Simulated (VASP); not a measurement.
## AlNi3: relaxation of cell and atoms with PBEsol+D4

The system is AlNi3.

```xyz
4
Lattice="3.5231 0.0000 0.0000 0.0000 3.5231 0.0000 0.0000 0.0000 3.5231" Properties=species:S:1:pos:R:3 pbc="T T T"
Ni    1.7615    1.7615    0.0000
Ni    1.7615    0.0000    1.7615
Ni    0.0000    1.7615    1.7615
Al    0.0000    0.0000    0.0000
```

```yaml
Program: VASP 6.6.1
Task: relaxation of cell and atoms
Functional: PBEsol
Dispersion: D4
Potentials_or_basis: VASP PAW PBE potentials, release 64 (Ni, Al)
Cutoff: 600 eV
k_mesh: 8 × 8 × 8
Occupations: fermi-dirac, width 0.05 eV
Spin: collinear spin, ferromagnetic start
Starting_moments: "[1.0, 1.0, 1.0, 0.0] μB"
Dipole_correction: no
Further_INCAR_settings: ALGO = Normal; EDIFF = 1e-06; IBRION = 2; EDIFFG = -0.01; NSW = 60; ISIF = 3
```

The relaxed volume is 10.71 Å³/atom and the relaxed cell is a = 3.499 Å, b = 3.499 Å, c = 3.499 Å, α = 90.00°, β = 90.00°, γ = 90.00°. The space group after relaxing (to 0.1 Å) is Pm-3m (No. 221) and the energy gained by relaxing is 3.0 meV/atom. The ionic steps are 3, the pressure after relaxing is 0.0 GPa and the net moment is 0.60 μB per cell. The site moments are Ni +0.21; Al -0.01 μB, the valence electrons inside the program's atomic spheres are Ni 9.50; Al 0.82 and the dispersion energy per atom is -0.273 eV.

The path:
```csv
step,energy change (eV),largest force (eV/Å),pressure (GPa),volume (Å³)
1,0.0000,0.0000,-4.21,43.73
2,0.0007,0.0000,4.83,41.94
3,-0.0120,0.0000,0.04,42.82
```

Final structure:
```cif
data_structure
_symmetry_space_group_name_H-M 'P 1'
_symmetry_Int_Tables_number 1
_cell_length_a 3.4986
_cell_length_b 3.4986
_cell_length_c 3.4986
_cell_angle_alpha 90.000
_cell_angle_beta 90.000
_cell_angle_gamma 90.000
_cell_volume 42.82
loop_
_atom_site_label
_atom_site_type_symbol
_atom_site_fract_x
_atom_site_fract_y
_atom_site_fract_z
_atom_site_occupancy
Ni1 Ni 0.50000 0.50000 0.00000 1
Ni2 Ni 0.50000 0.00000 0.50000 1
Ni3 Ni 0.00000 0.50000 0.50000 1
Al1 Al 0.00000 0.00000 0.00000 1
```

Levels at points of the mesh, in eV from the Fermi level:
Spin up:
| k point | band 14 | band 15 | band 16 | band 17 | band 18 | band 19 | band 20 | band 21 |
| --- | --- | --- | --- | --- | --- | --- | --- | --- |
| (0.00, 0.00, 0.00) | 0.00 | 0.00 | 0.00 | 0.88 | 0.88 | 0.88 | 6.86 | 6.86 |
| (0.50, 0.00, 0.00) | -1.20 | -1.07 | -0.48 | 0.00 | 5.74 | 5.74 | 5.79 | 5.79 |
| (0.50, 0.50, 0.00) | -1.24 | -0.98 | -0.98 | -0.58 | 0.96 | 0.96 | 8.41 | 8.41 |
| (0.50, 0.50, 0.50) | -1.09 | -1.09 | -0.28 | -0.20 | -0.20 | -0.20 | 3.77 | 4.29 |
Spin down:
```tsv
k point	band 14	band 15	band 16	band 17	band 18	band 19
(0.00, 0.00, 0.00)	0.34	0.34	0.34	0.86	0.86	0.86
(0.50, 0.00, 0.00)	-1.00	-0.87	-0.31	0.34	5.79	5.79
(0.50, 0.50, 0.00)	-1.13	-0.82	-0.66	-0.46	1.19	1.19
(0.50, 0.50, 0.50)	-0.94	-0.94	-0.29	0.10	0.10	0.10
```

It took 82 s on 1 thread of Intel(R) Xeon(R) 6975P-C (Granite Rapids), with other jobs on the host, peak memory 0.21 GiB.

Caveat: the PAW data sets were made with another functional, which shifts forces and pressure a little.
